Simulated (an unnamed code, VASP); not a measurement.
## Al3Si2I in VASP and in the unnamed code

```
Al Si I
1.0
     4.52098    0.00000    0.00000
    -2.26049    3.91528    0.00000
     0.00000    0.00000    7.92366
Al Si I
3 2 1
Direct
  0.00000 0.00000 0.68541
  0.00000 0.00000 0.31459
  0.66667 0.33333 0.00000
  0.66667 0.33333 0.65845
  0.66667 0.33333 0.34155
  0.33333 0.66667 0.00000
```

Alike in both runs: functional PBE; k mesh 3 × 3 × 2; occupations gaussian, width 0.15 eV; no spin polarisation.

The unnamed code relaxed the structure, and its values are those at the end. VASP's run is a single point on that final structure, the one shown.

|  | VASP | unnamed code |
| --- | --- | --- |
| version | VASP 6.6.1 | unnamed code |
| potentials or method | VASP PAW PBE potentials, release 64 (Al, Si, I) | scalar-relativistic, plane waves, PAW |
| plane-wave cutoff (eV) | 500 | 420 |
| valence electrons in the cell | 24 | 34 |

```tsv
	VASP	unnamed code	unnamed code less VASP
gap on the k mesh at the Fermi level (eV)	none	none	-
pressure (GPa)	0.4	0.4	+0.03
rms of the force components (eV/Å)	0.014	0.014	-0.0003
```

A gap of «none» marks a metal or a gap that the smearing closes. With one functional, cell and mesh, what is left measures potentials, basis and numerics. VASP's potentials hold 24 valence electrons a cell and the unnamed code's 34, so a difference there can come from the potentials and not from the codes.

The k mesh is coarse, so the values compare programs but aren't converged. Spin-orbit coupling is off throughout.

Time and hardware:

|  | VASP | unnamed code |
| --- | --- | --- |
| wall time | not given | 33 s |
| run on | 1 core | 1 thread |
| processor | Intel Xeon 8259CL | Arm Neoverse V2 |
| launch command | `mpirun -np 1 vasp_std > vasp.out` | `dft run input.yaml --threads 1 --pin off --max-ram 2560MiB --backend cpu --events-out ev --progress --plain --runs-dir out` |

Each time is that of a single run on a host shared with other jobs, which can slow it. The unnamed code's time covers its whole relaxation, of 16 steps. The unnamed code was a development build. These times show the scale of the cost.
